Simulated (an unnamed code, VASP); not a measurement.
# TePt: VASP and the unnamed code over several settings

```
CELL_PARAMETERS angstrom
3.95488 0.00000 0.00000
-1.97744 3.42502 0.00000
0.00000 0.00000 3.85976
ATOMIC_POSITIONS crystal
Pt 0.00000 0.00000 0.00000
Te 0.66667 0.33333 0.50000
```

Single points on this cell with VASP 6.6.1 and the unnamed code. Each row is one pair of runs. Alike in all rows: k mesh: 6 × 6 × 5; smearing: gaussian, width 0.05 eV; VASP's potentials, cutoff: VASP PAW LDA potentials, release 64 (Pt, Te), 500 eV; the unnamed code's potentials, cutoff: unnamed-code PAW, 420 eV.

| level | spin | pressure (GPa), VASP | pressure (GPa), the unnamed code | net moment per atom (μB), VASP | net moment per atom (μB), the unnamed code |
| --- | --- | --- | --- | --- | --- |
| LDA+U (Pt d U = 4.0 eV) | collinear, typed start | -18.0 | -16.6 | 0.00 | 0.00 |
| LDA+U (Pt d U = 7.0 eV) | collinear, zero start | -19.2 | -15.9 | 0.00 | 0.00 |
| LDA+U (Pt d U = 7.0 eV) | collinear, typed start | -13.1 | -11.0 | 1.00 | 1.00 |

Pressure (GPa): the two programs differ by at most 3.29; net moment per atom (μB): the two programs differ by at most 0.

VASP's potentials hold 16 valence electrons a cell and the unnamed code's 34, so a difference there can come from the potentials and not from the codes.

Neither program's run includes spin-orbit coupling. Noted on the unnamed code's runs: the magnetic or orbital state may not be the lowest.

Wall times: LDA+U single point in the unnamed code (3 runs), 7.6 to 40 s each on 2 threads of Intel Xeon at 2.5 GHz (Skylake/Cascade Lake). Each time covers all that its run computed. The hosts were shared, so the times are rough. The unnamed code was a development build.
